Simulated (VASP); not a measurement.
# Cs2TlF3 (P-6m2) in VASP: notebook, part 2 of 2

VASP 6.6.1. The steps go on from the part before.

**3. Single point, r2SCAN+rVV10**

This run uses another cell than the first one, of 24.90 Å³/atom.

Contents of POSCAR:

```
Cs2TlF3
1.0
    4.3856046506      0.0000000000      0.0000000000
   -2.1928023253      3.7980450384      0.0000000000
    0.0000000000      0.0000000000      8.9708244566
Cs Tl F
2 1 3
Direct
    0.6666666667      0.3333333333      0.3239642524
    0.6666666667      0.3333333333      0.6760357476
    0.0000000000      0.0000000000      0.0000000000
    0.0000000000      0.0000000000      0.5000000000
    0.3333333333      0.6666666667      0.0000000000
    0.3333333333      0.6666666667      0.5000000000
```

Contents of INCAR.step1:

```
PREC = Accurate
ENCUT = 520
ISMEAR = -1
SIGMA = 0.03
LREAL = F
LASPH = T
NELM = 100
NBANDS = 35
GGA = PE
ALGO = Normal
EDIFF = 1E-4
LWAVE = T
LCHARG = F
```

Contents of INCAR.step2:

```
PREC = Accurate
ENCUT = 520
EDIFF = 1E-7
ISMEAR = -1
SIGMA = 0.03
LREAL = F
LASPH = T
NELM = 100
ALGO = Normal
ISIF = 2
LWAVE = F
LCHARG = F
METAGGA = R2SCAN
LMIXTAU = T
LUSE_VDW = T
IVDW_NL = 2
BPARAM = 11.95
CPARAM = 0.0093
NBANDS = 35
ISTART = 1
```

Contents of KPOINTS:

```
regular mesh
0
Gamma
  6 6 4
```

Potentials or basis: VASP PAW PBE potentials, release 64 (Cs_sv, Tl_d, F).

Run with:

```
cat potpaw_PBE.64/Cs_sv/POTCAR potpaw_PBE.64/Tl_d/POTCAR potpaw_PBE.64/F/POTCAR > POTCAR
cp INCAR.step1 INCAR
mpirun -np 1 vasp_std > vasp.out
cp INCAR.step2 INCAR
mpirun -np 1 vasp_std > vasp.out
```

OUTCAR:

```text
PREC = Accurate
   ENCUT = 520
   EDIFF = 1E-7
   ISMEAR = -1
   LREAL = F
   LASPH = T
   NELM = 100
   ISIF = 2
   METAGGA = R2SCAN
   IVDW_NL = 2
   BPARAM = 11.95
   ISTART = 1

 ion  position               nearest neighbor table
   1  0.667  0.333  0.324-   2 3.16
   2  0.667  0.333  0.676-   1 3.16
   3  0.000  0.000  0.000-   5 2.53   5 2.53   5 2.53
   4  0.000  0.000  0.500-
   5  0.333  0.667  0.000-   3 2.53   3 2.53   3 2.53
   6  0.333  0.667  0.500-

  LATTYP: Found a hexagonal cell.
 ALAT       =     4.3856046506
 C/A-ratio  =     2.0455159941

  Lattice vectors:

 A1 = (   4.3856046506,   0.0000000000,   0.0000000000)
 A2 = (  -2.1928023253,   3.7980450384,   0.0000000000)
 A3 = (   0.0000000000,   0.0000000000,   8.9708244566)

Analysis of symmetry for initial positions (statically):
=====================================================================
 Subroutine PRICEL returns:
 Original cell was already a primitive cell.

 Routine SETGRP: Setting up the symmetry group for a
 hexagonal supercell.

 Subroutine GETGRP returns: Found 12 space group operations
 (whereof 12 operations were pure point group operations)
 out of a pool of 24 trial point group operations.

The static configuration has the point symmetry D_3h.

Analysis of symmetry for dynamics (positions and initial velocities):
=====================================================================
 Subroutine PRICEL returns:
 Original cell was already a primitive cell.

 Routine SETGRP: Setting up the symmetry group for a
 hexagonal supercell.

 Subroutine GETGRP returns: Found 12 space group operations
 (whereof 12 operations were pure point group operations)
 out of a pool of 24 trial point group operations.

The dynamic configuration has the point symmetry D_3h.

 Subroutine INISYM returns: Found 12 space group operations
 (whereof 12 operations are pure point group operations),
 and found     1 'primitive' translations

----------------------------------------------------------------------------------------

                                     Primitive cell

  volume of cell :     149.4245

  direct lattice vectors                    reciprocal lattice vectors
     4.385604651  0.000000000  0.000000000     0.228018729  0.131646675  0.000000000
    -2.192802325  3.798045038  0.000000000     0.000000000  0.263293350  0.000000000
     0.000000000  0.000000000  8.970824457     0.000000000  0.000000000  0.111472474

  length of vectors
     4.385604651  4.385604651  8.970824457     0.263293350  0.263293350  0.111472474

  position of ions in fractional coordinates (direct lattice)
     0.666666667  0.333333333  0.323964252
     0.666666667  0.333333333  0.676035748
     0.000000000  0.000000000  0.000000000
     0.000000000  0.000000000  0.500000000
     0.333333333  0.666666667  0.000000000
     0.333333333  0.666666667  0.500000000

  ion indices of the primitive-cell ions
   primitive index   ion index
                 1           1
                 2           2
                 3           3
                 4           4
                 5           5
                 6           6

[... 28 lines left out ...]
  0.000000  0.000000  0.000000      1.000000
  0.166667 -0.000000  0.000000      6.000000
  0.333333  0.000000  0.000000      6.000000
  0.500000 -0.000000  0.000000      3.000000
  0.166667  0.166667  0.000000      6.000000
  0.333333  0.166667  0.000000     12.000000
[... 13 lines left out ...]
  0.333333  0.166667  0.500000     12.000000
  0.333333  0.333333  0.500000      2.000000
   k-points           NKPTS =     21   k-points in BZ     NKDIM =     21   number of bands    NBANDS=     35
   number of dos      NEDOS =    301   number of ions     NIONS =      6
   total plane-waves  NPLWV =  90720
   dimension x,y,z NGX =    36 NGY =   36 NGZ =   70
   dimension x,y,z NGXF=    72 NGYF=   72 NGZF=  140
   ions per type =               2   1   3
   NGX,Y,Z   is equivalent  to a cutoff of  13.65, 13.65, 12.97 a.u.
   NGXF,Y,Z  is equivalent  to a cutoff of  27.29, 27.29, 25.94 a.u.
 SYSTEM =  unknown system
   PREC   = accura    normal or accurate (medium, high low for compatibility)
   ISTART =      1    job   : 0-new  1-cont  2-samecut
   ICHARG =      0    charge: 1-file 2-atom 10-const
   ISPIN  =      1    spin polarized calculation?
   LNONCOLLINEAR =      F non collinear calculations
   LSORBIT =      F    spin-orbit coupling
   LASPH  =      T    aspherical Exc in radial PAW
   ENCUT  =  520.0 eV  38.22 Ry    6.18 a.u.   8.15  8.15 16.68*2*pi/ulx,y,z
   NELM   =    100;   NELMIN=  2; NELMDL=  0     # of ELM steps
   EDIFF  = 0.1E-06   stopping-criterion for ELM
   LREAL  =      F    real-space projection
   EDIFFG = 0.1E-05   stopping-criterion for IOM
   NSW    =      0    number of steps for IOM
   IBRION =     -1    ionic relax: 0-MD 1-quasi-New 2-CG
   NFREE  =      0    steps in history (QN), initial steepest desc. (CG)
   ISIF   =      2    stress and relaxation
   ISYM   =      2    0-nonsym 1-usesym 2-fastsym
   POTIM  = 0.5000    time-step for ionic-motion
   TEBEG  =    0.0;   TEEND  =   0.0 temperature during run
   PSTRESS=    0.0 pullay stress
   NELECT =      52.0000    total number of electrons
   NUPDOWN=      -1.0000    fix difference up-down
   EMIN   =  10.00;   EMAX   =-10.00  energy-range for DOS
   EFERMI =   0.00;   METHOD = LEGACY
   ISMEAR =    -1;   SIGMA  =   0.03  broadening in eV -4-tet -1-fermi 0-gaus
   EFERMI_NEDOS =   21; number of points for ismear=-14 and -15
   IALGO  =     38    algorithm
   IMIX   =      4    mixing-type and parameters
     AMIX     =   0.40;   BMIX     =  1.00
     AMIX_MAG =   1.60;   BMIX_MAG =  1.00
  volume/ion in A,a.u.               =      24.90       168.06
  Fermi-wavevector in a.u.,A,eV,Ry     =   1.151512  2.176043 18.041065  1.325981
  Thomas-Fermi vector in A             =   2.288170
   LORBIT       =      0    0 simple, 1 ext, 2 COOP (PROOUT), +10 PAW based schemes
   METAGGA = R2SCAN    functional components
   LHFCALC =     F    Hartree Fock is set to
   AEXX    =    0.0000 exact exchange contribution
   IVDW_NL    =     2    kernel type
   BPARAM     =11.9500
   IVDW    =     0    specifies the selected vdW correction
   LEPSILON=     F    determine dielectric tensor
   LRPA    =     F    only Hartree local field effects (RPA)
 non-spin polarized calculation
  energy-cutoff  :      520.00
  volume of cell :      149.42
 maximum number of plane-waves:      4059
 NGX is ok and might be reduce to    36

 number of electron      51.9999999 magnetization

 Free energy of the ion-electron system (eV)
  ---------------------------------------------------
  ext. energy  EPLUGINS =         0.00000000
  ---------------------------------------------------
  free energy    TOTEN  =      -123.16772487 eV

  energy without entropy =     -123.16772487  energy(sigma->0) =     -123.16772487

 E-fermi :   2.4643     XC(G=0):  -9.2337

 val. band max:        1.7857116685   @ k =   0.3333   0.3333   0.5000
 cond. band min:       3.0404024483   @ k =   0.0000   0.0000   0.5000
 fundamental gap:      1.2546907799
 Fermi energy:         2.4643483623

 k-point     1 :       0.0000    0.0000    0.0000
  band No.  band energies     occupation
      1     -23.1094      2.00000
      2     -20.2425      2.00000
      3     -19.4039      2.00000
      4     -18.9582      2.00000
      5     -18.6958      2.00000
      6     -10.8391      2.00000
[... 787 lines left out ...]
     34       9.4398      0.00000
     35       9.5104      0.00000

------------------------ aborting loop because EDIFF is reached ----------------------------------------

  FORCE on cell =-STRESS in cart. coord.  units (eV):
  Direction    XX          YY          ZZ          XY          YZ          ZX
  --------------------------------------------------------------------------------------
  -------------------------------------------------------------------------------------
  Total        0.1242560      0.1242560      0.1293607      0.0000000      0.0000000      0.0000000
  in kB        1.3323122      1.3323122      1.3870469      0.0000000      0.0000000      0.0000000
  external PRESSURE =       1.3505571 kB  Pullay stress =       0.0000000 kB

 VOLUME and BASIS-vectors are now :
 -----------------------------------------------------------------------------
  energy-cutoff  :      520.00
  volume of cell :      149.42
      direct lattice vectors                 reciprocal lattice vectors
     4.385604651  0.000000000  0.000000000     0.228018729  0.131646675  0.000000000
    -2.192802325  3.798045038  0.000000000     0.000000000  0.263293350  0.000000000
     0.000000000  0.000000000  8.970824457     0.000000000  0.000000000  0.111472474

 POSITION                                       TOTAL-FORCE (eV/Angst)
 -----------------------------------------------------------------------------------
      2.19280      1.26602      2.90623        -0.000000     -0.000000     -0.058982
      2.19280      1.26602      6.06460         0.000000     -0.000000      0.058982
      0.00000      0.00000      0.00000         0.000000     -0.000000      0.000000
      0.00000      0.00000      4.48541         0.000000     -0.000000      0.000000
     -0.00000      2.53203      0.00000        -0.000000      0.000000      0.000000
     -0.00000      2.53203      4.48541        -0.000000     -0.000000      0.000000
 -----------------------------------------------------------------------------------
    total drift:                               -0.000000      0.000000     -0.000000

  FREE ENERGIE OF THE ION-ELECTRON SYSTEM (eV)
  ---------------------------------------------------
  free  energy   TOTEN  =      -123.1677248743 eV

  energy  without entropy=     -123.1677248742  energy(sigma->0) =     -123.16772487
```

Wall time 16 min (1 thread of Intel Xeon Platinum 8259CL at 2.50GHz (Skylake/Cascade Lake), shared host); peak memory 0.69 GiB.

Results:

```
Free energy            : -123.1677 eV
Pressure               : 0.1 GPa
Largest force          : 0.059 eV/Å
Band gap on the k mesh : 1.25 eV (least direct gap 1.47 eV)
```

Forces in eV/Å, atoms in the order of the input:
```
Cs   0.000  0.000 -0.059
Cs   0.000  0.000  0.059
Tl   0.000  0.000  0.000
F    0.000  0.000  0.000
F    0.000  0.000  0.000
F    0.000  0.000  0.000
```

Levels at points of the mesh, in eV from the valence-band top:
```tsv
k point	band 22	band 23	band 24	band 25	band 26	band 27	band 28	band 29	band 30	band 31
(0.00, 0.00, 0.00)	-2.22	-2.09	-1.10	-0.42	-0.42	1.68	3.97	4.28	4.28	6.06
(0.50, 0.00, 0.00)	-1.61	-1.55	-1.34	-0.70	-0.21	1.31	1.55	4.42	4.68	5.67
(0.00, 0.00, 0.50)	-2.22	-2.02	-1.10	-0.42	-0.42	1.25	4.29	4.29	4.90	4.98
(0.50, 0.00, 0.50)	-1.59	-1.55	-1.32	-0.72	-0.21	1.39	1.56	4.50	5.05	5.40
```

Caveat: the PAW data sets were made with another functional, which shifts forces and pressure a little; spin-orbit coupling is left out, which moves the levels of the heavy elements.

**4. Relaxation of cell and atoms, PBEsol**

This run uses another cell than the first one, of 28.15 Å³/atom.

Contents of INCAR:

```
SYSTEM = Cs2TlF3
ALGO = Normal
EDIFF = 1E-6
EDIFFG = -0.01
ENCUT = 600
GGA = PS
IBRION = 2
ISIF = 3
ISMEAR = -1
LASPH = .True.
LCHARG = .False.
LREAL = .False.
LWAVE = .False.
NELM = 100
NSW = 100
PREC = Accurate
SIGMA = 0.03
```

Contents of KPOINTS:

```
k-points
0
Gamma
  6 6 4
  0 0 0
```

Contents of POSCAR:

```
Cs2TlF3
1.0
    4.7077508600      0.0000000000      0.0000000000
   -2.3538754300      4.0770318400      0.0000000000
    0.0000000000      0.0000000000      8.7983288600
Cs Tl F
2 1 3
Direct
    0.6666666700      0.3333333300      0.2480740000
    0.6666666700      0.3333333300      0.7519260000
    0.0000000000      0.0000000000      0.0000000000
    0.0000000000      0.0000000000      0.5000000000
    0.3333333300      0.6666666700      0.0000000000
    0.3333333300      0.6666666700      0.5000000000
```

Run with:

```
cat potpaw_PBE.64/Cs_sv/POTCAR potpaw_PBE.64/Tl_d/POTCAR potpaw_PBE.64/F/POTCAR > POTCAR
mpirun -np 1 vasp_std > vasp.out
```

Run time: 50 min. Hardware: 1 thread of Intel Xeon Platinum 8259CL at 2.50GHz (Skylake/Cascade Lake), shared host; peak memory 0.43 GiB.

It converged, with:

| Item | Value |
| --- | --- |
| Free energy | -21.8995 eV |
| Relaxed volume | 25.95 Å³/atom |
| Relaxed cell | a = 4.378 Å, b = 4.378 Å, c = 9.380 Å, α = 90.00°, β = 90.00°, γ = 120.00° |
| Space group after relaxing (to 0.1 Å) | P-6m2 (No. 187) |
| Energy gained by relaxing | 416.0 meV/atom |
| Ionic steps | 28 |
| Pressure after relaxing | 0.0 GPa |
| Band gap on the k mesh | 0.68 eV (least direct gap 1.08 eV) |

Step by step:
| step | energy change (eV) | largest force (eV/Å) | pressure (GPa) | volume (Å³) |
| --- | --- | --- | --- | --- |
| 1 | 0.0000 | 2.4869 | -2.60 | 168.87 |
| 2 | -0.9651 | 2.3675 | -2.77 | 157.80 |
| 3 | -0.9883 | 4.9397 | 6.77 | 125.77 |
| 4 | -1.4775 | 2.1025 | -2.08 | 148.02 |
| 5 | -1.9707 | 0.7907 | -0.16 | 136.79 |
| 6 | -1.9724 | 0.3770 | 0.42 | 135.00 |
| 7 | -1.9755 | 0.5408 | 0.20 | 135.66 |
| 8 | -2.0811 | 0.2587 | 0.53 | 135.54 |
| 9 | -2.2339 | 0.9315 | 2.34 | 134.68 |
| 10 | -2.2807 | 0.7951 | 2.15 | 135.63 |
| 11 | -2.3836 | 0.4540 | 1.76 | 138.34 |
| 12 | -2.4491 | 0.0281 | 1.56 | 143.20 |
| 13 | -2.4682 | 0.0809 | 1.05 | 145.45 |
| 14 | -2.4873 | 0.2001 | -0.01 | 150.80 |
| 15 | -2.4874 | 0.2069 | -0.06 | 151.13 |
| 16 | -2.4897 | 0.1203 | -0.02 | 151.28 |
| 17 | -2.4906 | 0.0233 | 0.03 | 151.45 |
| 18 | -2.4911 | 0.0195 | 0.05 | 151.58 |
| 19 | -2.4925 | 0.0086 | 0.08 | 151.94 |
| 20 | -2.4944 | 0.0143 | 0.14 | 152.67 |
| 21 | -2.4944 | 0.0640 | 0.33 | 154.09 |
| 22 | -2.4950 | 0.0415 | 0.25 | 153.41 |
| 23 | -2.4956 | 0.0136 | 0.17 | 154.07 |
| 24 | -2.4961 | 0.0364 | 0.00 | 155.27 |
| 25 | -2.4961 | 0.0309 | 0.05 | 155.14 |
| 26 | -2.4961 | 0.0341 | 0.02 | 155.22 |
| 27 | -2.4963 | 0.0197 | 0.01 | 155.42 |
| 28 | -2.4963 | 0.0009 | -0.01 | 155.71 |

Final structure:
```cif
data_structure
_symmetry_space_group_name_H-M 'P 1'
_symmetry_Int_Tables_number 1
_cell_length_a 4.3783
_cell_length_b 4.3783
_cell_length_c 9.3796
_cell_angle_alpha 90.000
_cell_angle_beta 90.000
_cell_angle_gamma 120.000
_cell_volume 155.71
loop_
_atom_site_label
_atom_site_type_symbol
_atom_site_fract_x
_atom_site_fract_y
_atom_site_fract_z
_atom_site_occupancy
Cs1 Cs 0.66667 0.33333 0.33259 1
Cs2 Cs 0.66667 0.33333 0.66741 1
Tl1 Tl 0.00000 0.00000 0.00000 1
F1 F 0.00000 0.00000 0.50000 1
F2 F 0.33333 0.66667 0.00000 1
F3 F 0.33333 0.66667 0.50000 1
```

Levels at points of the mesh, in eV from the valence-band top:
```tsv
k point	band 22	band 23	band 24	band 25	band 26	band 27	band 28	band 29	band 30	band 31
(0.00, 0.00, 0.00)	-2.26	-2.12	-1.09	-0.44	-0.44	1.10	3.48	3.95	3.95	5.19
(0.50, 0.00, 0.00)	-1.61	-1.58	-1.33	-0.71	-0.22	0.88	1.11	4.04	4.32	5.00
(0.00, 0.00, 0.50)	-2.26	-2.07	-1.09	-0.43	-0.43	0.68	3.96	3.96	4.26	4.41
(0.50, 0.00, 0.50)	-1.60	-1.57	-1.31	-0.74	-0.22	0.98	1.08	4.10	4.44	4.98
```

Caveat: the PAW data sets were made with another functional, which shifts forces and pressure a little; spin-orbit coupling is left out, which moves the levels of the heavy elements. A k mesh can miss the band edges.

**5. Summary**

| task | level | cell | cutoff (eV) | gap on the mesh (eV) | pressure (GPa) | largest force (eV/Å) |
| --- | --- | --- | --- | --- | --- | --- |
| single point | PBEsol | a = 4.375, b = 4.375, c = 9.534 Å, angles 90.0, 90.0, 120.0°, 6 atoms, atomic positions A | 520 | 0.61 | 0.0 | 0.06 |
| single point | r2SCAN+rVV10 | a = 4.386, b = 4.386, c = 8.971 Å, angles 90.0, 90.0, 120.0°, 6 atoms, atomic positions B | 520 | 1.25 | 0.1 | 0.06 |
| relaxation of cell and atoms | PBEsol | relaxed from a = 4.708, b = 4.708, c = 8.798 Å, angles 90.0, 90.0, 120.0°, 6 atoms, atomic positions C | 600 | 0.68 | 0.0 | - |

Alike in all rows: potentials or basis VASP PAW PBE potentials, release 64 (Cs_sv, Tl_d, F); no spin polarisation; k mesh 6 × 6 × 4; smearing fermi-dirac 0.03 eV.

Caveats: the PAW data sets were made with another functional, which shifts forces and pressure a little; spin-orbit coupling is left out, which moves the levels of the heavy elements.

Total energies depend on the potentials used, so only differences within one code and one set of settings carry meaning.
